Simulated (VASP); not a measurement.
# PbSe (Fm-3m) in VASP: further runs, part 2 of 2

VASP 6.6.1. The steps go on from the part before.

## Step 5: Single point, B3LYP

This run uses another cell than the first one, of 29.24 Å³/atom.

File POSCAR:

```
PbSe
1.0
    0.0000000000      3.0809197960      3.0809197960
    3.0809197960      0.0000000000      3.0809197960
    3.0809197960      3.0809197960      0.0000000000
Pb Se
1 1
Direct
    0.0000000000      0.0000000000      0.0000000000
    0.5000000000      0.5000000000      0.5000000000
```

File INCAR.step1:

```
SYSTEM = PbSe
ALGO     = Normal         ! electronic algorithm
EDIFF    = 1E-5           ! SCF threshold, eV
ENCUT    = 520            ! plane-wave cutoff, eV
GGA      = PE             ! functional
ISIF     = 2              ! what is computed and relaxed
ISMEAR   = -1             ! smearing method
LASPH    = .TRUE.         ! aspherical terms in the spheres
LCHARG   = .FALSE.        ! write CHGCAR
LREAL    = .FALSE.        ! projectors in reciprocal space
LWAVE    = .TRUE.         ! write WAVECAR
NBANDS   = 17             ! bands
NELM     = 60             ! most SCF steps
PREC     = Accurate       ! precision mode
SIGMA    = 0.05           ! smearing width, eV
```

File INCAR.step2:

```
SYSTEM = PbSe
AEXX     = 0.2            ! exact-exchange fraction
AGGAC    = 0.81         
AGGAX    = 0.72         
ALDAC    = 0.19         
ALGO     = Normal         ! electronic algorithm
EDIFF    = 1E-7           ! SCF threshold, eV
ENCUT    = 520            ! plane-wave cutoff, eV
GGA      = B3             ! functional
ISIF     = 2              ! what is computed and relaxed
ISMEAR   = -1             ! smearing method
ISTART   = 1            
LASPH    = .TRUE.         ! aspherical terms in the spheres
LCHARG   = .FALSE.        ! write CHGCAR
LHFCALC  = .TRUE.         ! exact exchange
LREAL    = .FALSE.        ! projectors in reciprocal space
LWAVE    = .FALSE.        ! write WAVECAR
NBANDS   = 17             ! bands
NELM     = 60             ! most SCF steps
PREC     = Accurate       ! precision mode
PRECFOCK = Normal       
SIGMA    = 0.05           ! smearing width, eV
```

File KPOINTS:

```
k-points
0
G
  4 4 4
  0 0 0
```

Potentials or basis: VASP PAW PBE potentials, release 64 (Pb_d, Se).

Run with:

```bash
$ cat potpaw_PBE.64/Pb_d/POTCAR potpaw_PBE.64/Se/POTCAR > POTCAR
$ cp INCAR.step1 INCAR
$ mpirun -np 1 vasp_std > vasp.out
$ cp INCAR.step2 INCAR
$ mpirun -np 1 vasp_std > vasp.out
```

OUTCAR:

```text
SYSTEM = PbSe
   AEXX = 0.2
   EDIFF = 1E-7
   ENCUT = 520
   GGA = B3
   ISIF = 2
   ISMEAR = -1
   ISTART = 1
   LASPH = .TRUE.
   LHFCALC = .TRUE.
   LREAL = .FALSE.
   NELM = 60
   PREC = Accurate
   PRECFOCK = Normal

 ion  position               nearest neighbor table
   1  0.000  0.000  0.000-   2 3.08   2 3.08   2 3.08   2 3.08   2 3.08   2 3.08
   2  0.500  0.500  0.500-   1 3.08   1 3.08   1 3.08   1 3.08   1 3.08   1 3.08

[... 339 lines left out ...]

------------------------ aborting loop because EDIFF is reached ----------------------------------------

  FORCE on cell =-STRESS in cart. coord.  units (eV):
  Direction    XX          YY          ZZ          XY          YZ          ZX
  --------------------------------------------------------------------------------------
  -------------------------------------------------------------------------------------
  Total        1.1935525      1.1935525      1.1935525      0.0000000      0.0000000     -0.0000000
  in kB       32.6949691     32.6949691     32.6949691      0.0000000      0.0000000     -0.0000000
  external PRESSURE =      32.6949691 kB  Pullay stress =       0.0000000 kB

 VOLUME and BASIS-vectors are now :
 -----------------------------------------------------------------------------
  energy-cutoff  :      520.00
  volume of cell :       58.49
      direct lattice vectors                 reciprocal lattice vectors
     0.000000000  3.080919796  3.080919796    -0.162289197  0.162289197  0.162289197
     3.080919796  0.000000000  3.080919796     0.162289197 -0.162289197  0.162289197
     3.080919796  3.080919796  0.000000000     0.162289197  0.162289197 -0.162289197

 POSITION                                       TOTAL-FORCE (eV/Angst)
 -----------------------------------------------------------------------------------
      0.00000      0.00000      0.00000        -0.000000     -0.000000     -0.000000
      3.08092      3.08092      3.08092         0.000000      0.000000      0.000000
 -----------------------------------------------------------------------------------
    total drift:                               -0.000000      0.000000     -0.000000

  FREE ENERGIE OF THE ION-ELECTRON SYSTEM (eV)
  ---------------------------------------------------
  free  energy   TOTEN  =        -9.2884220371 eV

  energy  without entropy=       -9.2884217310  energy(sigma->0) =       -9.28842188
```

OUTCAR.step1:

```text
SYSTEM = PbSe
   EDIFF = 1E-5
   ENCUT = 520
   GGA = PE
   ISIF = 2
   ISMEAR = -1
   LASPH = .TRUE.
[... 361 lines left out ...]
      0.00000      0.00000      0.00000         0.000000     -0.000000     -0.000000
      3.08092      3.08092      3.08092         0.000000      0.000000      0.000000
 -----------------------------------------------------------------------------------
    total drift:                                0.000000     -0.000000     -0.000000

  FREE ENERGIE OF THE ION-ELECTRON SYSTEM (eV)
  ---------------------------------------------------
  free  energy   TOTEN  =        -8.1825051140 eV

  energy  without entropy=       -8.1809320922  energy(sigma->0) =       -8.18171860
```

It took 21 min on 1 thread of AMD EPYC 7R43 (Zen 3), shared host; peak memory 0.16 GiB.

Results:

```yaml
Free_energy: -9.2884 eV
Pressure: 3.3 GPa
Band_gap_on_the_k_mesh: 1.33 eV
```

Levels at points of the mesh, in eV from the valence-band top:
```
           k point  band 8  band 9  band 10  band 11  band 12  band 13
(0.00, 0.00, 0.00)   -2.03   -2.03    -2.03     5.79     5.79     5.79
(0.50, 0.00, 0.00)   -1.59   -1.59     0.00     1.33     2.67     2.67
(0.50, 0.50, 0.00)   -5.26   -3.44    -3.44     5.03     6.74     6.74
```

Caveat: the k points lie up to 0.44 Å⁻¹ apart; the PAW data sets were made with another functional, which shifts forces and pressure a little; spin-orbit coupling is left out, which moves the levels of the heavy elements. A k mesh can miss the band edges.

## Step 6: Single point, B3LYP

This run uses another cell than the first one, of 29.82 Å³/atom.

File POSCAR:

```
PbSe
1.0
    0.0000000000      3.1009263293      3.1009263293
    3.1009263293      0.0000000000      3.1009263293
    3.1009263293      3.1009263293      0.0000000000
Pb Se
1 1
Direct
    0.0000000000      0.0000000000      0.0000000000
    0.5000000000      0.5000000000      0.5000000000
```

File INCAR.step1:

```
PREC     = Accurate       # precision mode
ENCUT    = 520            # plane-wave cutoff, eV
EDIFF    = 1E-5           # SCF threshold, eV
ISMEAR   = -1             # smearing method
SIGMA    = 0.05           # smearing width, eV
LREAL    = F              # projectors in reciprocal space
LASPH    = T              # aspherical terms in the spheres
NELM     = 100            # most SCF steps
ALGO     = Normal         # electronic algorithm
ISIF     = 2              # what is computed and relaxed
LWAVE    = T              # write WAVECAR
LCHARG   = F              # write CHGCAR
GGA      = PE             # functional
NBANDS   = 17             # bands
```

File INCAR.step2:

```
PREC     = Accurate       # precision mode
ENCUT    = 520            # plane-wave cutoff, eV
EDIFF    = 1E-6           # SCF threshold, eV
ISMEAR   = -1             # smearing method
SIGMA    = 0.05           # smearing width, eV
LREAL    = F              # projectors in reciprocal space
LASPH    = T              # aspherical terms in the spheres
NELM     = 100            # most SCF steps
ALGO     = Normal         # electronic algorithm
ISIF     = 2              # what is computed and relaxed
LWAVE    = F              # write WAVECAR
LCHARG   = F              # write CHGCAR
GGA      = B3             # functional
LHFCALC  = T              # exact exchange
AEXX     = 0.2            # exact-exchange fraction
AGGAX    = 0.72         
AGGAC    = 0.81         
ALDAC    = 0.19         
PRECFOCK = Normal       
ISTART   = 1            
NBANDS   = 17             # bands
```

File KPOINTS:

```
regular mesh
0
Gamma
  4 4 4
```

Potentials or basis: VASP PAW PBE potentials, release 64 (Pb_d, Se).

Run with:

```bash
$ cat potpaw_PBE.64/Pb_d/POTCAR potpaw_PBE.64/Se/POTCAR > POTCAR
$ cp INCAR.step1 INCAR
$ mpirun -np 1 vasp_std > vasp.out
$ cp INCAR.step2 INCAR
$ mpirun -np 1 vasp_std > vasp.out
```

OUTCAR:

```text
PREC = Accurate
   ENCUT = 520
   EDIFF = 1E-6
   ISMEAR = -1
   LREAL = F
   LASPH = T
   NELM = 100
   ISIF = 2
   GGA = B3
   LHFCALC = T
   AEXX = 0.2
   PRECFOCK = Normal
   ISTART = 1

 ion  position               nearest neighbor table
   1  0.000  0.000  0.000-   2 3.10   2 3.10   2 3.10   2 3.10   2 3.10   2 3.10
   2  0.500  0.500  0.500-   1 3.10   1 3.10   1 3.10   1 3.10   1 3.10   1 3.10

  LATTYP: Found a face centered cubic cell.
 ALAT       =     6.2018526586

  Lattice vectors:

 A1 = (   0.0000000000,   3.1009263293,   3.1009263293)
 A2 = (   3.1009263293,   0.0000000000,   3.1009263293)
 A3 = (   3.1009263293,   3.1009263293,   0.0000000000)

Analysis of symmetry for initial positions (statically):
=====================================================================
 Subroutine PRICEL returns:
 Original cell was already a primitive cell.

 Routine SETGRP: Setting up the symmetry group for a
 face centered cubic supercell.

[... 152 lines left out ...]
  ---------------------------------------------------
  free energy    TOTEN  =        -9.30809743 eV

  energy without entropy =       -9.30809725  energy(sigma->0) =       -9.30809734

 E-fermi :   4.9613     XC(G=0):  -7.4240

 val. band max:        4.2674202073   @ k =   0.5000   0.0000   0.0000
 cond. band min:       5.6551509173   @ k =   0.5000   0.0000   0.0000
 fundamental gap:      1.3877307100
 Fermi energy:         4.9612816956

 k-point     1 :       0.0000    0.0000    0.0000
  band No.  band energies     occupation
      1     -13.9868      2.00000
      2     -13.9868      2.00000
      3     -13.9805      2.00000
      4     -13.9805      2.00000
      5     -13.9805      2.00000
      6     -10.1614      2.00000
[... 137 lines left out ...]
      4     -13.9700      2.00000
      5     -13.9430      2.00000
      6      -8.7331      2.00000
[... 9 lines left out ...]
     16      17.4351      0.00000
     17      18.3145      0.00000

------------------------ aborting loop because EDIFF is reached ----------------------------------------

  FORCE on cell =-STRESS in cart. coord.  units (eV):
  Direction    XX          YY          ZZ          XY          YZ          ZX
  --------------------------------------------------------------------------------------
  -------------------------------------------------------------------------------------
  Total        0.8094780      0.8094780      0.8094780     -0.0000000      0.0000000      0.0000000
  in kB       21.7475974     21.7475974     21.7475974     -0.0000000      0.0000000      0.0000000
  external PRESSURE =      21.7475974 kB  Pullay stress =       0.0000000 kB

 VOLUME and BASIS-vectors are now :
 -----------------------------------------------------------------------------
  energy-cutoff  :      520.00
  volume of cell :       59.64
      direct lattice vectors                 reciprocal lattice vectors
     0.000000000  3.100926329  3.100926329    -0.161242141  0.161242141  0.161242141
     3.100926329  0.000000000  3.100926329     0.161242141 -0.161242141  0.161242141
     3.100926329  3.100926329  0.000000000     0.161242141  0.161242141 -0.161242141

 POSITION                                       TOTAL-FORCE (eV/Angst)
 -----------------------------------------------------------------------------------
      0.00000      0.00000      0.00000        -0.000000      0.000000     -0.000000
      3.10093      3.10093      3.10093         0.000000     -0.000000      0.000000
 -----------------------------------------------------------------------------------
    total drift:                               -0.000002     -0.000000     -0.000001

  FREE ENERGIE OF THE ION-ELECTRON SYSTEM (eV)
  ---------------------------------------------------
  free  energy   TOTEN  =        -9.3080974282 eV

  energy  without entropy=       -9.3080972534  energy(sigma->0) =       -9.30809734
```

OUTCAR.step1:

```text
PREC = Accurate
   ENCUT = 520
   EDIFF = 1E-5
   ISMEAR = -1
   LREAL = F
[... 363 lines left out ...]
      0.00000      0.00000      0.00000         0.000000      0.000000     -0.000000
      3.10093      3.10093      3.10093        -0.000000     -0.000000      0.000000
 -----------------------------------------------------------------------------------
    total drift:                               -0.000000      0.000000      0.000000

  FREE ENERGIE OF THE ION-ELECTRON SYSTEM (eV)
  ---------------------------------------------------
  free  energy   TOTEN  =        -8.1886159532 eV

  energy  without entropy=       -8.1876213894  energy(sigma->0) =       -8.18811867
```

OSZICAR.step1:

```text
N       E                     dE             d eps       ncg     rms          rms(c)
DAV:   1     0.167013152473E+03    0.16701E+03   -0.94703E+03   272   0.118E+03
DAV:   2     0.275591677018E+01   -0.16426E+03   -0.15741E+03   306   0.313E+02
DAV:   3    -0.821933113370E+01   -0.10975E+02   -0.10922E+02   338   0.873E+01
DAV:   4    -0.849583226865E+01   -0.27650E+00   -0.27638E+00   382   0.162E+01
DAV:   5    -0.850482290160E+01   -0.89906E-02   -0.89905E-02   389   0.259E+00    0.271E+00
DAV:   6    -0.818999277697E+01    0.31483E+00   -0.82635E-01   411   0.588E+00    0.150E+00
DAV:   7    -0.818562722194E+01    0.43656E-02   -0.11975E-01   338   0.162E+00    0.846E-01
DAV:   8    -0.818900839829E+01   -0.33812E-02   -0.13688E-02   336   0.124E+00    0.180E-01
DAV:   9    -0.818853459614E+01    0.47380E-03   -0.31024E-03   408   0.495E-01    0.544E-02
DAV:  10    -0.818860902310E+01   -0.74427E-04   -0.24982E-04   307   0.861E-02    0.186E-02
DAV:  11    -0.818861595323E+01   -0.69301E-05   -0.45824E-05   358   0.657E-02
   1 F= -.81886160E+01 E0= -.81881187E+01  d E =-.994564E-03
```

Run time: 19 min. Hardware: 1 thread of AMD EPYC 7R43 (Zen 3), shared host; peak memory 0.19 GiB.

Results:

| Property | Result |
| --- | --- |
| Free energy | -9.3081 eV |
| Pressure | 2.2 GPa |
| Band gap on the k mesh | 1.39 eV |

Caveat: the k points lie up to 0.44 Å⁻¹ apart; the PAW data sets were made with another functional, which shifts forces and pressure a little; spin-orbit coupling is left out, which moves the levels of the heavy elements.

## Step 7: Overview

| cell | gap on the mesh (eV) | pressure (GPa) |
| --- | --- | --- |
| a = 4.270 Å, angles 60.0°, 2 atoms | 1.12 | 7.4 |
| a = 4.299 Å, angles 60.0°, 2 atoms | 1.19 | 5.8 |
| a = 4.328 Å, angles 60.0°, 2 atoms | 1.26 | 4.5 |
| a = 4.357 Å, angles 60.0°, 2 atoms | 1.33 | 3.3 |
| a = 4.385 Å, angles 60.0°, 2 atoms | 1.39 | 2.2 |

Alike in all rows: task single point; level B3LYP; potentials or basis VASP PAW PBE potentials, release 64 (Pb_d, Se); no spin polarisation; k mesh 4 × 4 × 4; cutoff (eV) 520; smearing fermi-dirac 0.05 eV.

Caveats: all runs use coarse meshes; the PAW data sets were made with another functional, which shifts forces and pressure a little; spin-orbit coupling is left out, which moves the levels of the heavy elements.

Total energies depend on the potentials used, so only differences within one code and one set of settings carry meaning.
